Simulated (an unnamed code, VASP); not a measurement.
## Two plane-wave programs on InSe

Contents of INCAR:

```
SYSTEM = InSe
ALGO     = Normal         ! electronic algorithm
EDIFF    = 1E-6           ! SCF threshold, eV
ENCUT    = 520            ! plane-wave cutoff, eV
GGA      = PE             ! functional
ISIF     = 2              ! what is computed and relaxed
ISMEAR   = 0              ! smearing method
LASPH    = .TRUE.         ! aspherical terms in the spheres
LCHARG   = .FALSE.        ! write CHGCAR
LREAL    = .FALSE.        ! projectors in reciprocal space
LWAVE    = .FALSE.        ! write WAVECAR
NBANDS   = 27             ! bands
NELM     = 60             ! most SCF steps
PREC     = Accurate       ! precision mode
SIGMA    = 0.05           ! smearing width, eV
```

File KPOINTS:

```
k-points
0
G
  8 8 6
  0 0 0
```

Contents of POSCAR:

```
InSe
1.0
    5.7418854575     -2.0623790766     -0.1306417848
    5.7418854575      2.0623790766     -0.1306417848
   -1.6623467844      0.0000000000      5.4603689881
In Se
2 2
Direct
    0.9038533921      0.8835396030      0.0830843069
    0.0961466079      0.1164603970      0.9169156931
    0.6958051965      0.6566756296      0.6902605594
    0.3041948035      0.3433243704      0.3097394406
```

Input for the unnamed code:

```yaml
crystal:
  lattice:
    - [5.7418854575, -2.0623790766, -0.1306417848]
    - [5.7418854575, 2.0623790766, -0.1306417848]
    - [-1.6623467844, 0.0, 5.4603689881]
  atoms:
    - { symbol: In, position: [0.9038533921, 0.883539603, 0.0830843069] }
    - { symbol: In, position: [0.0961466079, 0.116460397, 0.9169156931] }
    - { symbol: Se, position: [0.6958051965, 0.6566756296, 0.6902605594] }
    - { symbol: Se, position: [0.3041948035, 0.3433243704, 0.3097394406] }
basis:
  ecutwfc: 420
kpoints:
  mp_grid: { grid: [8, 8, 6] }
hamiltonian:
  xc: pbe
  pseudopotentials: { kind: paw, paw: { folder: soft_1 } }
scf:
  occupations: { method: gaussian, width: 0.05 }
output:
  forces: true
  stress: true
  eigenvalues: true
```

Change from the starting cell: mode 4 frozen in at +0.162 Å and mode 10 at -0.081 Å (largest displacements).

Alike in both runs: task single point; functional PBE; k mesh 8 × 8 × 6; occupations gaussian, width 0.05 eV; no spin polarisation.

```csv
,VASP,unnamed code
version,VASP 6.6.1,unnamed code
potentials or method,"VASP PAW PBE potentials, release 64 (In_d, Se)","scalar-relativistic, plane waves, PAW"
plane-wave cutoff (eV),520,420
valence electrons in the cell,38,58
```

The unnamed code gave:

- gap on the k mesh at the Fermi level (eV): 0.87
- least direct gap on the mesh (eV): 1.02
- pressure (GPa): -0.4
- traceless stress, the component that is largest in VASP (GPa): -1.93
- rms of the force components (eV/Å): 0.356

Question: Estimate VASP's values.

Answer: gap on the k mesh at the Fermi level (eV): 0.86; least direct gap on the mesh (eV): 1.01; pressure (GPa): -0.4; traceless stress, the component that is largest in VASP (GPa): -1.94; rms of the force components (eV/Å): 0.358.

Atom by atom the forces differ by 0.007 eV/Å (rms over components). The functional is the same, so the differences come from potentials, cutoffs and numerics. VASP's potentials hold 38 valence electrons a cell and the unnamed code's 58, so a difference there can come from the potentials and not from the codes.

Run times:

- unnamed code: 47 s of wall time on 2 threads of an Arm Neoverse N1, started by `dft run input.yaml --threads 2 --pin off --max-ram 4096MiB --backend cpu --events-out ev --progress --plain --runs-dir out`.

Each run was timed once on a host shared with other jobs, which can slow it. A run may also have computed things that aren't shown. The unnamed code was a development build.
